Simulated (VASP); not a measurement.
CoSiGe3, 5 atoms in the cell. It takes space group Pm-3m (No. 221, cubic). Conventional cell: a = 4.530 Å, b = 4.530 Å, c = 4.530 Å, α = 90.00°, β = 90.00°, γ = 90.00°. Co (site symmetry m-3m) has 6 Ge at 2.27 Å within 3.0 Å. Si (site symmetry m-3m) has 12 Ge at 3.20 Å and 8 Co at 3.92 Å within 4.2 Å. Ge (site symmetry 4/mmm) has 2 Co at 2.27 Å within 3.0 Å. The cell was generated, and may not be a known phase.

| Item | Value |
| --- | --- |
| Program | VASP 6.6.1 |
| Task | single point |
| Functional | PBE |
| Potentials or basis | VASP PAW PBE potentials, release 64 (Co, Si, Ge_d) |
| Cutoff | 520 eV |
| k mesh | 4 × 4 × 4 |
| Occupations | gaussian, width 0.1 eV |
| Spin | collinear spin, ferromagnetic start |
| Starting moments | [3.0, 0.0, 0.0, 0.0, 0.0] μB |
| Dipole correction | no |
| Further INCAR settings | ALGO = Normal; EDIFF = 1e-07; NBANDS = 40 |

Potentials or basis: VASP PAW PBE potentials, release 64 (Co, Si, Ge_d).

The run is started by

```sh
$ cat potpaw_PBE.64/Co/POTCAR potpaw_PBE.64/Si/POTCAR potpaw_PBE.64/Ge_d/POTCAR > POTCAR
$ mpirun -np 1 vasp_std > vasp.out
```

Hardware: 1 thread of Intel Xeon 8481C (shared host).

Problem. How long does it take, and how much memory?

Solution. Wall time 98 s on 1 thread of Intel Xeon 8481C, with other jobs on the host, peak memory 0.26 GiB. Counts: scf iterations 16, k points 10.
